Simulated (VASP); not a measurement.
Here is a VASP 6.6.1 calculation.

The input INCAR:

```
PREC = Accurate
ENCUT = 520
EDIFF = 1E-6
ISMEAR = 0
SIGMA = 0.1
LREAL = False
LASPH = True
NELM = 60
ALGO = Normal
ISIF = 2
LWAVE = False
LCHARG = False
LDIPOL = True
IDIPOL = 3
DIPOL = 0.5 0.5 0.336
GGA = PE
NBANDS = 34
```

KPOINTS

```
Automatic mesh
0
Gamma
  9 7 1
```

File POSCAR:

```
Ti4C
1.0
    2.9076478547      0.0000000000      0.0000000000
    0.0000000000      4.1120350307      0.0000000000
    0.0000000000      0.0000000000     19.6538060989
Ti C
4 1
Direct
    0.5000000000      0.5000000000      0.2035229197
    0.0000000000      0.0000000000      0.2774945423
    0.5000000000      0.5000000000      0.3439527020
    0.0000000000      0.0000000000      0.4148716059
    0.3333333333      0.3000000000      0.4424250349
```

Potentials or basis: VASP PAW PBE potentials, release 64 (Ti_sv, C).

Command:

```bash
$ cat potpaw_PBE.64/Ti_sv/POTCAR potpaw_PBE.64/C/POTCAR > POTCAR
$ mpirun -np 1 vasp_std > vasp.out
```

Task: Estimate the band gap on the k mesh.

Result: Zero (bands 26 and 27 overlap by 0.21 eV).

Task: Predict the largest force.

Result: 6.073 eV/Å.

Forces in eV/Å, atoms in the order of the input:
```
Ti   0.020 -0.111  0.189
Ti  -0.057  0.239 -1.146
Ti   0.143 -0.895  0.321
Ti  -3.951 -3.933  0.580
C    3.845  4.700  0.055
```

Time and hardware: the PBE single point behind this (5 atoms in its input) took 4.4 min of wall time on one MPI rank of AMD EPYC 9R45 (Zen 5). The host was shared with other jobs, which can slow a run.
